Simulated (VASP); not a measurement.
# TiAl3 (Pm-3m) in VASP: elastic constants with LDA

Aim: the elastic constants of TiAl3 with LDA.

All numbers are computed with VASP 6.6.1; they aren't measurements. Logs are shortened: lines on timing, memory, paths and dates and some standing lists are left out, and cuts for length are marked.

### Step 1. The cell of the first run

It takes space group Pm-3m (No. 221, cubic). Conventional cell: a = 3.732 Å, b = 3.732 Å, c = 3.732 Å, α = 90.00°, β = 90.00°, γ = 90.00°. Ti (site symmetry m-3m) has 12 Al at 2.64 Å within 3.5 Å. Within 3.5 Å of Al (site symmetry 4/mmm) lie 4 Ti at 2.64 Å and 8 Al at 2.64 Å.

### Step 2. Elastic constants, LDA

INCAR

```
PREC = Accurate
ENCUT = 600
EDIFF = 1E-8
ISMEAR = -1
SIGMA = 0.15
LREAL = False
LASPH = True
NELM = 80
ALGO = Normal
ISIF = 3
LWAVE = False
LCHARG = False
NBANDS = 18
IBRION = 6
NFREE = 2
POTIM = 0.015
NSW = 1
```

KPOINTS

```
Automatic mesh
0
Gamma
  12 12 12
```

POSCAR

```
TiAl3
1.0
    3.7324236050      0.0000000000      0.0000000000
    0.0000000000      3.7324236050      0.0000000000
    0.0000000000      0.0000000000      3.7324236050
Ti Al
1 3
Direct
    0.0000000000      0.0000000000      0.0000000000
    0.5000000000      0.5000000000      0.0000000000
    0.5000000000      0.0000000000      0.5000000000
    0.0000000000      0.5000000000      0.5000000000
```

Potentials or basis: VASP PAW LDA potentials, release 64 (Ti_sv, Al).

Run with:

```bash
cat potpaw_LDA.64/Ti_sv/POTCAR potpaw_LDA.64/Al/POTCAR > POTCAR
mpirun -np 1 vasp_std > vasp.out
```

OUTCAR:

```text
PREC = Accurate
   ENCUT = 600
   EDIFF = 1E-8
   ISMEAR = -1
   LREAL = False
   LASPH = True
   NELM = 80
   ISIF = 3
   IBRION = 6
   NFREE = 2
   POTIM = 0.015
   NSW = 1

 ion  position               nearest neighbor table
   1  0.000  0.000  0.000-   2 2.64   3 2.64   4 2.64   3 2.64   4 2.64   2 2.64   4 2.64   4 2.64
                             2 2.64   3 2.64   3 2.64   2 2.64
   2  0.500  0.500  0.000-   1 2.64   3 2.64   4 2.64   3 2.64   4 2.64   1 2.64   3 2.64   3 2.64
                             1 2.64   4 2.64   4 2.64   1 2.64
   3  0.500  0.000  0.500-   1 2.64   2 2.64   4 2.64   1 2.64   2 2.64   2 2.64   4 2.64   2 2.64
                             1 2.64   4 2.64   1 2.64   4 2.64
   4  0.000  0.500  0.500-   1 2.64   2 2.64   3 2.64   1 2.64   2 2.64   1 2.64   3 2.64   1 2.64
                             2 2.64   3 2.64   2 2.64   3 2.64

  LATTYP: Found a simple cubic cell.
 ALAT       =     3.7324236050

  Lattice vectors:

 A1 = (   3.7324236050,   0.0000000000,   0.0000000000)
 A2 = (   0.0000000000,   3.7324236050,   0.0000000000)
 A3 = (   0.0000000000,   0.0000000000,   3.7324236050)

Analysis of symmetry for initial positions (statically):
=====================================================================
 Subroutine PRICEL returns:
 Original cell was already a primitive cell.

 Routine SETGRP: Setting up the symmetry group for a
 simple cubic supercell.

 Subroutine GETGRP returns: Found 48 space group operations
 (whereof 48 operations were pure point group operations)
 out of a pool of 48 trial point group operations.

The static configuration has the point symmetry O_h .

Analysis of symmetry for dynamics (positions and initial velocities):
=====================================================================
 Subroutine PRICEL returns:
 Original cell was already a primitive cell.

 Routine SETGRP: Setting up the symmetry group for a
 simple cubic supercell.

 Subroutine GETGRP returns: Found 48 space group operations
 (whereof 48 operations were pure point group operations)
 out of a pool of 48 trial point group operations.

The dynamic configuration has the point symmetry O_h .

 Subroutine INISYM returns: Found 48 space group operations
 (whereof 48 operations are pure point group operations),
 and found     1 'primitive' translations

----------------------------------------------------------------------------------------

                                     Primitive cell

  volume of cell :      51.9963

  direct lattice vectors                    reciprocal lattice vectors
     3.732423605  0.000000000  0.000000000     0.267922429  0.000000000  0.000000000
     0.000000000  3.732423605  0.000000000     0.000000000  0.267922429  0.000000000
     0.000000000  0.000000000  3.732423605     0.000000000  0.000000000  0.267922429

  length of vectors
     3.732423605  3.732423605  3.732423605     0.267922429  0.267922429  0.267922429

  position of ions in fractional coordinates (direct lattice)
     0.000000000  0.000000000  0.000000000
     0.500000000  0.500000000  0.000000000
     0.500000000  0.000000000  0.500000000
     0.000000000  0.500000000  0.500000000

  ion indices of the primitive-cell ions
   primitive index   ion index
                 1           1
                 2           2
                 3           3
                 4           4

----------------------------------------------------------------------------------------

 KPOINTS: Automatic mesh

[... 114 lines left out ...]
  free energy    TOTEN  =       -22.28375718 eV

  energy without entropy =      -22.14698234  energy(sigma->0) =      -22.21536976

------------------------ aborting loop because EDIFF is reached ----------------------------------------

  FORCE on cell =-STRESS in cart. coord.  units (eV):
  Direction    XX          YY          ZZ          XY          YZ          ZX
  --------------------------------------------------------------------------------------
  -------------------------------------------------------------------------------------
  Total        7.2339695      7.2339695      7.2339695     -0.0000000      0.0000000      0.0000000
  in kB      222.9022609    222.9022609    222.9022609     -0.0000000      0.0000000      0.0000000
  external PRESSURE =     222.9022609 kB  Pullay stress =       0.0000000 kB
[... 95 lines left out ...]
  FREE ENERGIE OF THE ION-ELECTRON SYSTEM (eV)
  ---------------------------------------------------
  free  energy   TOTEN  =       -22.1630492528 eV

  energy  without entropy=      -22.0280881466  energy(sigma->0) =      -22.09556870

[... ionic steps 4 to 16 ...]

--------------------------------------- Ionic step       17  -------------------------------------------

 number of electron      20.9999993 magnetization

------------------------ aborting loop because EDIFF is reached ----------------------------------------
[... 71 lines left out ...]
--------------------------------------- Ionic step       19  -------------------------------------------

 number of electron      20.9999993 magnetization

 Free energy of the ion-electron system (eV)
  ---------------------------------------------------
  ext. energy  EPLUGINS =         0.00000000
  ---------------------------------------------------
  free energy    TOTEN  =       -22.28252485 eV

  energy without entropy =      -22.14573970  energy(sigma->0) =      -22.21413227

 E-fermi :  10.8848     XC(G=0): -11.7564

 val. band max:       10.8728389276   @ k =   0.1667   0.1667   0.0833
 cond. band min:      10.8926126620   @ k =   0.0000   0.4167   0.0833
 fundamental gap:      0.0197737343
 Fermi energy:        10.8848492588

 k-point     1 :       0.0000    0.0000    0.0000
  band No.  band energies     occupation
      1     -44.9480      2.00000
      2     -21.6957      2.00000
      3     -21.6956      2.00000
      4     -21.6956      2.00000
      5      -0.9202      2.00000
      6       7.3743      2.00000
[... 481 lines left out ...]
      5       1.8880      2.00000
      6       3.8744      2.00000
[... 10 lines left out ...]
     17      15.8874      0.00000
     18      17.5305      0.00000

 [... further k-points ...]
[... 5 lines left out ...]
  --------------------------------------------------------------------------------------
  -------------------------------------------------------------------------------------
  Total        7.2373599      7.2373599      7.2376619      0.0000000      0.0000000      0.0000000
  in kB      223.0067294    223.0067294    223.0160366      0.0000000      0.0000000      0.0000000
  external PRESSURE =     223.0098318 kB  Pullay stress =       0.0000000 kB
[... 19 lines left out ...]
  FREE ENERGIE OF THE ION-ELECTRON SYSTEM (eV)
  ---------------------------------------------------
  free  energy   TOTEN  =       -22.2825248463 eV

  energy  without entropy=      -22.1457397003  energy(sigma->0) =      -22.21413227

 INTERNAL STRAIN TENSORS FROM STRAINED CELLS
 ============================================

 INTERNAL STRAIN TENSOR FOR ION    1 for displacements in x,y,z  (eV/Angst):
          X           Y           Z          XY          YZ          ZX
  --------------------------------------------------------------------------------
  x     0.00000     0.00000     0.00000     0.00000     0.00000    -0.00000
  y     0.00000     0.00000     0.00000     0.00000     0.00000     0.00000
  z     0.00000     0.00000     0.00000     0.00000     0.00000     0.00000

 INTERNAL STRAIN TENSORS FROM DISPLACED ATOMS
 ============================================

 INTERNAL STRAIN TENSOR FOR ION    1 for displacements in x,y,z  (eV/Angst):
          X           Y           Z          XY          YZ          ZX
  --------------------------------------------------------------------------------
  x     0.00000     0.00000     0.00000     0.00000     0.00000     0.00000
  y     0.00000     0.00000     0.00000     0.00000     0.00000     0.00000
  z     0.00000     0.00000     0.00000     0.00000     0.00000     0.00000

 INTERNAL STRAIN TENSOR FOR ION    4 for displacements in x,y,z  (eV/Angst):
          X           Y           Z          XY          YZ          ZX
  --------------------------------------------------------------------------------
  x     0.00000     0.00000     0.00000     0.00000     0.00000     0.00000
  y     0.00000     0.00000     0.00000     0.00000     0.00000     0.00000
  z     0.00000     0.00000     0.00000     0.00000     0.00000     0.00000

 Eigenvectors and eigenvalues of the dynamical matrix
 ----------------------------------------------------

   1 f  =   13.521148 THz    84.955877 2PiTHz  451.016941 cm-1    55.918949 meV
             X         Y         Z           dx          dy          dz
      0.000000  0.000000  0.000000    -0.086031   -0.305896    0.262129
      1.866212  1.866212  0.000000     0.111057    0.394879    0.327447
      1.866212  0.000000  1.866212     0.111057   -0.382120   -0.338380
      0.000000  1.866212  1.866212    -0.107468    0.394879   -0.338380
[... 71 lines left out ...]
  12 f/i=    0.002577 THz     0.016190 2PiTHz    0.085949 cm-1     0.010656 meV
             X         Y         Z           dx          dy          dz
      0.000000  0.000000  0.000000    -0.372414    0.480641   -0.046916
      1.866212  1.866212  0.000000    -0.279432    0.360638   -0.035198
      1.866212  0.000000  1.866212    -0.279432    0.360593   -0.035202
      0.000000  1.866212  1.866212    -0.279398    0.360638   -0.035202

--------------------------------------------------------------------------------------------------------

 ELASTIC MODULI CONTR FROM IONIC RELAXATION (kBar)
 Direction    XX          YY          ZZ          XY          YZ          ZX
 --------------------------------------------------------------------------------
 XX           0.0000      0.0000      0.0000      0.0000      0.0000      0.0000
 YY           0.0000      0.0000      0.0000      0.0000      0.0000      0.0000
 ZZ           0.0000      0.0000      0.0000      0.0000      0.0000      0.0000
 XY           0.0000      0.0000      0.0000      0.0000      0.0000      0.0000
 YZ           0.0000      0.0000      0.0000      0.0000      0.0000      0.0000
 ZX           0.0000      0.0000      0.0000      0.0000      0.0000      0.0000
 --------------------------------------------------------------------------------

 TOTAL ELASTIC MODULI (kBar)
 Direction    XX          YY          ZZ          XY          YZ          ZX
 --------------------------------------------------------------------------------
 XX        3034.5902   1142.5286   1142.5286      0.0000      0.0000     -0.0000
 YY        1142.5286   3034.5902   1142.5286      0.0000      0.0000     -0.0000
 ZZ        1142.5286   1142.5286   3034.5902      0.0000      0.0000     -0.0000
 XY           0.0000      0.0000      0.0000   1439.9031      0.0000      0.0000
 YZ           0.0000      0.0000      0.0000      0.0000   1439.9031      0.0000
 ZX          -0.0000     -0.0000     -0.0000      0.0000      0.0000   1439.9031
 --------------------------------------------------------------------------------
```

Wall time 58 min (1 thread of Oxide Virtual Turin-like, shared host); peak memory 0.86 GiB.

Results:

```
Elastic constants C11, C12, C44 : 326, 137, 144 GPa
Voigt bulk modulus              : 200 GPa
Highest phonon frequency at Γ   : 451 cm⁻¹
```

Phonon frequencies in cm⁻¹ (negative: imaginary):
| q point | frequencies |
| --- | --- |
| (0.000, 0.000, 0.000) | 0 0 0 328 328 328 348 348 348 451 451 451 |

Elastic tensor in Voigt notation (GPa, in the Cartesian axes of the cell as first typed):
```
326 137 137   0   0   0
137 326 137   0   0   0
137 137 326   0   0   0
  0   0   0 144   0   0
  0   0   0   0 144   0
  0   0   0   0   0 144
```

Clamped-ion elastic tensor (GPa):
```
326 137 137   0   0   0
137 326 137   0   0   0
137 137 326   0   0   0
  0   0   0 144   0   0
  0   0   0   0 144   0
  0   0   0   0   0 144
```

On the elastic constants: the cell is under a pressure of 22.3 GPa, the mean of the first three numbers on OUTCAR's first "in kB" line. With IBRION = 6, VASP's tables follow a convention in which the nine constants of the upper-left block (C11, C12, …, C33) lack the cell's pressure, while stability, moduli and sound speeds follow from the slopes of stress against strain, which include it. So 22.3 GPa was added to those nine, and the others, such as C44, are unchanged. That makes C11 326 GPa in place of 303, and the Voigt bulk modulus 200 GPa in place of 177. The table in the OUTCAR excerpt is as VASP printed it.

Caveat: the cell is under stress, which shifts elastic constants.
